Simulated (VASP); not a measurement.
Set up this calculation in VASP 6.6.1, as the native input.

| Property | Result |
| --- | --- |
| Task | single point |
| Functional | LDA |
| Potentials or basis | VASP PAW LDA potentials, release 64 (B, As) |
| Cutoff | 500 eV |
| k mesh | 10 × 10 × 10 |
| Occupations | fermi-dirac, width 0.01 eV |
| Spin | no spin polarisation |
| Dipole correction | no |
| Further INCAR settings | ALGO = Normal; EDIFF = 1e-06; NBANDS = 11 |

The structure of BAs lies in POSCAR:

```
BAs
1.0
    0.0000000000      2.4046708983      2.4046708983
    2.4046708983      0.0000000000      2.4046708983
    2.4046708983      2.4046708983      0.0000000000
B As
1 1
Direct
    0.7500000005      0.7500000005      0.7500000005
    0.0000000000      0.0000000000      0.0000000000
```

The input as run:

INCAR

```
SYSTEM = BAs
PREC = Accurate
ENCUT = 500
EDIFF = 1E-6
ISMEAR = -1
SIGMA = 0.01
LREAL = .FALSE.
LASPH = .TRUE.
NELM = 120
ALGO = Normal
ISIF = 2
LWAVE = .FALSE.
LCHARG = .FALSE.
GGA = CA
NBANDS = 11
GGA_COMPAT = .FALSE.
```

KPOINTS

```
Automatic mesh
0
G
  10 10 10
  0 0 0
```

Potentials or basis: VASP PAW LDA potentials, release 64 (B, As).

Launch:

```sh
$ cat potpaw_LDA.64/B/POTCAR potpaw_LDA.64/As/POTCAR > POTCAR
$ mpirun -np 1 vasp_std > vasp.out
```

Results of the run:

```yaml
Pressure: -5.7 GPa
Band_gap_on_the_k_mesh: 1.14 eV (least direct gap 3.22 eV)
```

Caveat: the cell stands under tension.

Run time: 13 s on 1 thread of Intel Xeon 8481C (shared host), peak memory 0.15 GiB.
